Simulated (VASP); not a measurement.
# Si3Ge (P1) in VASP: relaxation of cell and atoms with PBE

Aim: the relaxation of cell and atoms of Si3Ge with PBE.

Everything below comes from runs of VASP 6.6.1. Logs are shortened: lines on timing, memory, paths and dates and some standing lists are left out, and cuts for length are marked.

### 1 The cell of the first run

The typed cell holds 8 atoms: a = 3.904 Å, b = 5.567 Å, c = 7.908 Å, α = 90.93°, β = 89.13°, γ = 89.61°.

### 2 Relaxation of cell and atoms, PBE

INCAR

```
SYSTEM = Si3Ge
PREC = Accurate ; ENCUT = 500
EDIFF = 1E-7 ; ISMEAR = 0
SIGMA = 0.1 ; LREAL = .False.
LASPH = .True. ; NELM = 120
ALGO = Normal ; ISIF = 3
LWAVE = .False. ; LCHARG = .False.
GGA = PE ; IBRION = 2
NSW = 80 ; EDIFFG = -0.025
GGA_COMPAT = .False. ; NELMIN = 4
```

KPOINTS

```
regular mesh
0
Gamma
  4 4 2
  0 0 0
```

POSCAR

```
Si3Ge
1.0
   -3.9040863880     -0.0297297446     -0.0135408145
   -0.0191465875      0.0455132480     -5.5668149670
   -0.0594594891     -7.9070621009      0.0643755918
Si Ge
6 2
Direct
   -0.0086666041      0.2949703336      0.7613293879
    0.0631947882      0.2299799904      0.2299151224
    0.4356888453      0.7282118040      0.9807521759
    0.5263768549      0.8074520043      0.4857449759
    0.5426550752      0.4831511273      0.7607545312
    0.5277194832      0.5173225404      0.2590003281
    0.9312267832     -0.0417217019      1.0249081405
    0.9818047740     -0.0193660981      0.4975953383
```

Potentials or basis: VASP PAW PBE potentials, release 64 (Si, Ge_d).

Command:

```sh
> cat potpaw_PBE.64/Si/POTCAR potpaw_PBE.64/Ge_d/POTCAR > POTCAR
> mpirun -np 1 vasp_std > vasp.out
```

OUTCAR:

```text
SYSTEM = Si3Ge
   PREC = Accurate
   ENCUT = 500
   EDIFF = 1E-7
   ISMEAR = 0
   LREAL = .False.
   LASPH = .True.
   NELM = 120
   ISIF = 3
   GGA = PE
   IBRION = 2
   NSW = 80
   EDIFFG = -0.025
   NELMIN = 4

 ion  position               nearest neighbor table
   1  0.991  0.295  0.761-   5 2.04   5 2.40   8 2.70   7 2.83
   2  0.063  0.230  0.230-   7 2.27   6 2.44   8 2.57   6 2.63
   3  0.436  0.728  0.981-   5 2.23   7 2.35   7 2.36   6 2.54
   4  0.526  0.807  0.486-   8 2.03   8 2.33   6 2.39   5 2.85
   5  0.543  0.483  0.761-   1 2.04   3 2.23   1 2.40   4 2.85
   6  0.528  0.517  0.259-   4 2.39   2 2.44   3 2.54   2 2.63
   7  0.931  0.958  0.025-   2 2.27   3 2.35   3 2.36   1 2.83
   8  0.982  0.981  0.498-   4 2.03   4 2.33   2 2.57   1 2.70

  LATTYP: Found a triclinic cell.
 ALAT       =    12.4361155171
 B/A-ratio  =     0.5485205090
 C/A-ratio  =     1.4715133632
 COS(alpha) =     0.0011564119
 COS(beta)  =     0.6721056214
 COS(gamma) =     0.7329132431

  Lattice vectors:

 A1 = (  -7.7678598744,   7.8931158597,  -5.6582721878)
 A2 = (  -3.9232329755,   0.0157835034,  -5.5803557815)
 A3 = (  -7.6701072103,  15.7091514646,   5.4109821544)

Analysis of symmetry for initial positions (statically):
=====================================================================
 Subroutine PRICEL returns:
 Original cell was already a primitive cell.

 Routine SETGRP: Setting up the symmetry group for a
 triclinic supercell.

 Subroutine GETGRP returns: Found  1 space group operations
 (whereof  1 operations were pure point group operations)
 out of a pool of  2 trial point group operations.

The static configuration has the point symmetry C_1 .

Analysis of symmetry for dynamics (positions and initial velocities):
=====================================================================
 Subroutine PRICEL returns:
 Original cell was already a primitive cell.

 Routine SETGRP: Setting up the symmetry group for a
 triclinic supercell.

 Subroutine GETGRP returns: Found  1 space group operations
 (whereof  1 operations were pure point group operations)
 out of a pool of  2 trial point group operations.

The dynamic configuration has the point symmetry C_1 .

 Subroutine INISYM returns: Found  1 space group operations
 (whereof  1 operations are pure point group operations),
 and found     1 'primitive' translations

----------------------------------------------------------------------------------------

                                     Primitive cell

  volume of cell :     171.8234

  direct lattice vectors                    reciprocal lattice vectors
    -3.904086388 -0.029729745 -0.013540814    -0.256159708  0.001933570  0.000896848
    -0.019146587  0.045513248 -5.566814967     0.000634267 -0.001467397 -0.179650112
    -0.059459489 -7.907062101  0.064375592     0.000966785 -0.126484939 -0.001037443

  length of vectors
     3.904223064  5.567033943  7.907547706     0.256168575  0.179657224  0.126492889

  position of ions in fractional coordinates (direct lattice)
     0.991333396  0.294970334  0.761329388
     0.063194788  0.229979990  0.229915122
     0.435688845  0.728211804  0.980752176
     0.526376855  0.807452004  0.485744976
     0.542655075  0.483151127  0.760754531
     0.527719483  0.517322540  0.259000328
     0.931226783  0.958278298  0.024908141
     0.981804774  0.980633902  0.497595338

  ion indices of the primitive-cell ions
   primitive index   ion index
                 1           1
                 2           2
                 3           3
                 4           4
                 5           5
                 6           6
                 7           7
                 8           8

----------------------------------------------------------------------------------------

 KPOINTS: regular mesh

Automatic generation of k-mesh.
 Grid dimensions read from file:
 generate k-points for:    4    4    2

 Generating k-lattice:

  Cartesian coordinates                     Fractional coordinates (reciprocal lattice)
    -0.064039927  0.000483393  0.000224212     0.250000000  0.000000000 -0.000000000
     0.000158567 -0.000366849 -0.044912528     0.000000000  0.250000000 -0.000000000
     0.000483393 -0.063242470 -0.000518721     0.000000000  0.000000000  0.500000000

  Length of vectors
     0.064042144  0.044914306  0.063246444

  Shift w.r.t. Gamma in fractional coordinates (k-lattice)
     0.000000000  0.000000000  0.000000000

 Subroutine IBZKPT returns following result:
 ===========================================

 Found     20 irreducible k-points:

 Following reciprocal coordinates:
            Coordinates               Weight
  0.000000  0.000000  0.000000      1.000000
  0.250000  0.000000  0.000000      2.000000
  0.500000  0.000000  0.000000      1.000000
 -0.000000  0.250000  0.000000      2.000000
  0.250000  0.250000  0.000000      2.000000
  0.500000  0.250000  0.000000      2.000000
[... 12 lines left out ...]
  0.250000  0.500000  0.500000      2.000000
  0.500000  0.500000  0.500000      1.000000
   k-points           NKPTS =     20   k-points in BZ     NKDIM =     20   number of bands    NBANDS=     31
   number of dos      NEDOS =    301   number of ions     NIONS =      8
   total plane-waves  NPLWV =  70560
   dimension x,y,z NGX =    28 NGY =   42 NGZ =   60
   dimension x,y,z NGXF=    56 NGYF=   84 NGZF=  120
   ions per type =               6   2
   NGX,Y,Z   is equivalent  to a cutoff of  11.92, 12.54, 12.61 a.u.
   NGXF,Y,Z  is equivalent  to a cutoff of  23.85, 25.08, 25.23 a.u.
 SYSTEM =  Si3Ge
   PREC   = accura    normal or accurate (medium, high low for compatibility)
   ISTART =      0    job   : 0-new  1-cont  2-samecut
   ICHARG =      2    charge: 1-file 2-atom 10-const
   ISPIN  =      1    spin polarized calculation?
   LNONCOLLINEAR =      F non collinear calculations
   LSORBIT =      F    spin-orbit coupling
   LASPH  =      T    aspherical Exc in radial PAW
   ENCUT  =  500.0 eV  36.75 Ry    6.06 a.u.   7.12 10.15 14.42*2*pi/ulx,y,z
   NELM   =    120;   NELMIN=  4; NELMDL= -5     # of ELM steps
   EDIFF  = 0.1E-06   stopping-criterion for ELM
   LREAL  =      F    real-space projection
   EDIFFG = -.3E-01   stopping-criterion for IOM
   NSW    =     80    number of steps for IOM
   IBRION =      2    ionic relax: 0-MD 1-quasi-New 2-CG
   NFREE  =      1    steps in history (QN), initial steepest desc. (CG)
   ISIF   =      3    stress and relaxation
   ISYM   =      2    0-nonsym 1-usesym 2-fastsym
   POTIM  = 0.5000    time-step for ionic-motion
   TEBEG  =    0.0;   TEEND  =   0.0 temperature during run
   PSTRESS=    0.0 pullay stress
   NELECT =      52.0000    total number of electrons
   NUPDOWN=      -1.0000    fix difference up-down
   EMIN   =  10.00;   EMAX   =-10.00  energy-range for DOS
   EFERMI =   0.00;   METHOD = LEGACY
   ISMEAR =     0;   SIGMA  =   0.10  broadening in eV -4-tet -1-fermi 0-gaus
   EFERMI_NEDOS =   21; number of points for ismear=-14 and -15
   IALGO  =     38    algorithm
   IMIX   =      4    mixing-type and parameters
     AMIX     =   0.40;   BMIX     =  1.00
     AMIX_MAG =   1.60;   BMIX_MAG =  1.00
  volume/ion in A,a.u.               =      21.48       144.94
  Fermi-wavevector in a.u.,A,eV,Ry     =   1.099129  2.077052 16.436979  1.208084
  Thomas-Fermi vector in A             =   2.235518
   LORBIT       =      0    0 simple, 1 ext, 2 COOP (PROOUT), +10 PAW based schemes
   GGA     = PE    functional components
   LHFCALC =     F    Hartree Fock is set to
   AEXX    =    0.0000 exact exchange contribution
   IVDW    =     0    specifies the selected vdW correction
   LEPSILON=     F    determine dielectric tensor
   LRPA    =     F    only Hartree local field effects (RPA)
 conjugate gradient relaxation of ions
 non-spin polarized calculation
 Gauss-broadening in eV      SIGMA  =   0.10
  energy-cutoff  :      500.00
  volume of cell :      171.82
 maximum number of plane-waves:      4380
   NGX = 15   NGY = 21   NGZ = 29

--------------------------------------- Ionic step        1  -------------------------------------------

 number of electron      52.0000028 magnetization

 Free energy of the ion-electron system (eV)
  ---------------------------------------------------
  ext. energy  EPLUGINS =         0.00000000
  ---------------------------------------------------
  free energy    TOTEN  =       -37.32206974 eV

  energy without entropy =      -37.31330793  energy(sigma->0) =      -37.31768884

------------------------ aborting loop because EDIFF is reached ----------------------------------------

  FORCE on cell =-STRESS in cart. coord.  units (eV):
  Direction    XX          YY          ZZ          XY          YZ          ZX
  --------------------------------------------------------------------------------------
  -------------------------------------------------------------------------------------
  Total       14.7438865     -3.3221721      1.4083837      0.2649894      3.9444933      0.4238611
  in kB      137.4802631    -30.9777953     13.1325589      2.4709101     36.7806665      3.9523182
  external PRESSURE =      39.8783422 kB  Pullay stress =       0.0000000 kB
[... 107 lines left out ...]
  FREE ENERGIE OF THE ION-ELECTRON SYSTEM (eV)
  ---------------------------------------------------
  free  energy   TOTEN  =       -39.9046479225 eV

  energy  without entropy=      -39.9017852641  energy(sigma->0) =      -39.90321659

[... ionic steps 4 to 21 ...]

--------------------------------------- Ionic step       22  -------------------------------------------

 number of electron      52.0000028 magnetization

------------------------ aborting loop because EDIFF is reached ----------------------------------------

  FORCE on cell =-STRESS in cart. coord.  units (eV):
  Direction    XX          YY          ZZ          XY          YZ          ZX
  --------------------------------------------------------------------------------------
  -------------------------------------------------------------------------------------
  Total        0.0475858     -0.0318510      0.0051531      0.0009841      0.0295150     -0.0073904
  in kB        0.4502234     -0.3013517      0.0487553      0.0093108      0.2792499     -0.0699225
  external PRESSURE =       0.0658757 kB  Pullay stress =       0.0000000 kB
[... 69 lines left out ...]
  energy  without entropy=      -41.2031857458  energy(sigma->0) =      -41.20321793

--------------------------------------- Ionic step       24  -------------------------------------------

 number of electron      52.0000029 magnetization

 Free energy of the ion-electron system (eV)
  ---------------------------------------------------
  ext. energy  EPLUGINS =         0.00000000
  ---------------------------------------------------
  free energy    TOTEN  =       -41.20345208 eV

  energy without entropy =      -41.20338879  energy(sigma->0) =      -41.20342043

 E-fermi :   5.6021     XC(G=0):  -9.4476

 val. band max:        5.3968464270   @ k =   0.0000   0.0000   0.0000
 cond. band min:       5.8036541360   @ k =   0.5000   0.0000   0.0000
 fundamental gap:      0.4068077091
 Fermi energy:         5.6021195580

 k-point     1 :       0.0000    0.0000    0.0000
  band No.  band energies     occupation
      1     -18.8176      2.00000
      2     -18.8169      2.00000
      3     -18.8142      2.00000
      4     -18.8138      2.00000
      5     -18.8132      2.00000
      6     -18.8104      2.00000
[... 704 lines left out ...]
  FREE ENERGIE OF THE ION-ELECTRON SYSTEM (eV)
  ---------------------------------------------------
  free  energy   TOTEN  =       -41.2034520796 eV

  energy  without entropy=      -41.2033887891  energy(sigma->0) =      -41.20342043

 reached required accuracy - stopping structural energy minimisation
```

Run time: 24 min. Hardware: 1 thread of Intel Xeon Platinum 8488C (Sapphire Rapids), shared host; peak memory 0.3 GiB.

What came out:

| Quantity | Value |
| --- | --- |
| Free energy | -41.2035 eV |
| Relaxed volume | 21.17 Å³/atom |
| Relaxed cell | a = 3.933 Å, b = 5.476 Å, c = 7.864 Å, α = 90.02°, β = 90.00°, γ = 90.00° |
| Space group after relaxing (to 0.1 Å) | P-4m2 (No. 115) |
| Energy gained by relaxing | 485.2 meV/atom |
| Ionic steps | 24 |
| Pressure after relaxing | 0.0 GPa |
| Largest force after relaxing | 0.012 eV/Å |
| Band gap on the k mesh | 0.41 eV (least direct gap 0.59 eV) |

Forces in eV/Å, atoms in the order of the input:
```
Si  -0.004  0.008 -0.007
Si   0.001 -0.006 -0.007
Si  -0.005  0.001 -0.006
Si   0.012 -0.001 -0.002
Si   0.003  0.004  0.009
Si   0.005 -0.008  0.006
Ge  -0.008  0.003  0.004
Ge  -0.004 -0.002  0.003
```

Step by step:
```
step  energy change (eV)  largest force (eV/Å)  pressure (GPa)  volume (Å³)
   1              0.0000                6.6940            3.99       171.82
   2             -2.2513                2.1630           -4.42       184.80
   3             -2.5826                2.4510           -3.79       180.06
   4             -3.4098                1.1498           -0.18       169.15
   5             -3.4127                1.1152            0.16       168.49
   6             -3.6477                0.7321            1.12       166.28
   7             -3.6485                0.7507            1.05       166.39
   8             -3.7315                0.4306           -0.19       169.04
   9             -3.7438                0.5363           -0.81       170.49
  10             -3.7960                0.4307           -0.13       169.18
  11             -3.8147                0.5093            0.71       167.74
  12             -3.8478                0.3704            0.46       168.31
  13             -3.8572                0.2620            0.24       168.83
  14             -3.8681                0.1741           -0.11       169.60
  15             -3.8694                0.1307           -0.31       170.00
  16             -3.8739                0.1231           -0.05       169.43
  17             -3.8748                0.1608            0.15       169.03
  18             -3.8781                0.0890            0.10       169.15
  19             -3.8791                0.1213            0.05       169.26
  20             -3.8805                0.0542           -0.07       169.53
  21             -3.8805                0.0556           -0.09       169.54
  22             -3.8812                0.0347            0.01       169.34
  23             -3.8812                0.0337            0.02       169.31
  24             -3.8814                0.0125            0.01       169.36
```

Final structure:
```
Si Ge
1.0
    -3.93251    0.00076    0.00014
    -0.00064   -0.00109   -5.47598
    -0.00159   -7.86445    0.00493
Si Ge
6 2
Direct
  0.99987 0.25603 0.75018
  0.00040 0.25602 0.24996
  0.49911 0.74388 0.00000
  0.50069 0.74393 0.49995
  0.49996 0.50010 0.74999
  0.50045 0.50001 0.24986
  0.99904 0.99993 0.00006
  0.00049 0.00009 0.50001
```

A k mesh can miss the band edges.
